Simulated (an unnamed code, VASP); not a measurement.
CdI2 in VASP and in the unnamed code

```xyz
3
Lattice="4.3136 0.0000 0.0000 -2.1568 3.7357 0.0000 0.0000 0.0000 6.9715" Properties=species:S:1:pos:R:3 pbc="T T T"
Cd    0.0000    0.0000    0.0000
I     0.0000    2.4904    1.7373
I     2.1568    1.2452    5.2342
```

Alike in both runs: task single point; functional r2SCAN; k mesh 6 × 6 × 4; occupations gaussian, width 0.05 eV; non-collinear spin, spin-orbit coupling.

```csv
,VASP,unnamed code
version,VASP 6.6.1,unnamed code
potentials or method,"VASP PAW PBE potentials, release 64 (Cd, I)","plane waves, PAW"
plane-wave cutoff (eV),550,500
valence electrons in the cell,26,54
```

The unnamed code gave:

```
pressure (GPa)                                                : -0.5
traceless stress, the component that is largest in VASP (GPa) : 0.09
rms of the force components (eV/Å)                            : 0.093
```

**Question.** What did VASP give for the same quantities?

**Answer.** Pressure (GPa): -0.4; traceless stress, the component that is largest in VASP (GPa): 0.08; rms of the force components (eV/Å): 0.082.

VASP's potentials were made for PBE, not for r2SCAN. Atom by atom the forces differ by 0.011 eV/Å (rms over components). VASP's potentials hold 26 valence electrons a cell and the unnamed code's 54, so a difference there can come from the potentials and not from the codes.

Run times:

- unnamed code: 143 s of wall time on 4 threads of an Intel Xeon Platinum 8259CL (Skylake/Cascade Lake), started by `dft run input.yaml --threads 4 --pin off --max-ram 9216MiB --backend cpu --events-out ev --progress --plain --runs-dir out`.

Each time is that of a single run on a shared host, so it is rough. A time includes anything else that the run computed. The unnamed code was a development build.
